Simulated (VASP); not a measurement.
Write the native input for VASP 6.6.1 that does the following.

```yaml
Task: single point
Functional: PBE
Potentials_or_basis: VASP PAW PBE potentials, release 64 (Ra_sv, Se)
Cutoff: 500 eV
k_mesh: 4 × 4 × 4
Occupations: gaussian, width 0.05 eV
Spin: no spin polarisation
Dipole_correction: no
Further_INCAR_settings: ALGO = Normal; EDIFF = 1e-06; NBANDS = 15
```

The structure of RaSe lies in POSCAR:

```
RaSe
1.0
    4.8089298842      0.0000000000      0.0000000000
   -2.4044649421      4.1646554447      0.0000000000
    0.0000000000      0.0000000000      4.3493356611
Ra Se
1 1
Direct
    0.0000000000      0.0000000000      0.0000000000
    0.6666666667      0.3333333333      0.5000000000
```

These files were run (other wordings do the same):

INCAR

```
SYSTEM = RaSe
PREC = Accurate
ENCUT = 500
EDIFF = 1E-6
ISMEAR = 0
SIGMA = 0.05
LREAL = .FALSE.
LASPH = .TRUE.
NELM = 120
ALGO = Normal
ISIF = 2
LWAVE = .FALSE.
LCHARG = .FALSE.
GGA = PE
NBANDS = 15
GGA_COMPAT = .FALSE.
```

KPOINTS

```
regular mesh
0
G
  4 4 4
  0 0 0
```

Potentials or basis: VASP PAW PBE potentials, release 64 (Ra_sv, Se).

Run with:

```console
$ cat potpaw_PBE.64/Ra_sv/POTCAR potpaw_PBE.64/Se/POTCAR > POTCAR
$ mpirun -np 1 vasp_std > vasp.out
```

It gave:

The pressure is -2.2 GPa and the band gap on the k mesh is 1.54 eV.

Caveat: spin-orbit coupling is left out, which moves the levels of the heavy elements.

Run time: 23 s on 1 thread of Intel Xeon 8259CL (shared host), peak memory 0.21 GiB.
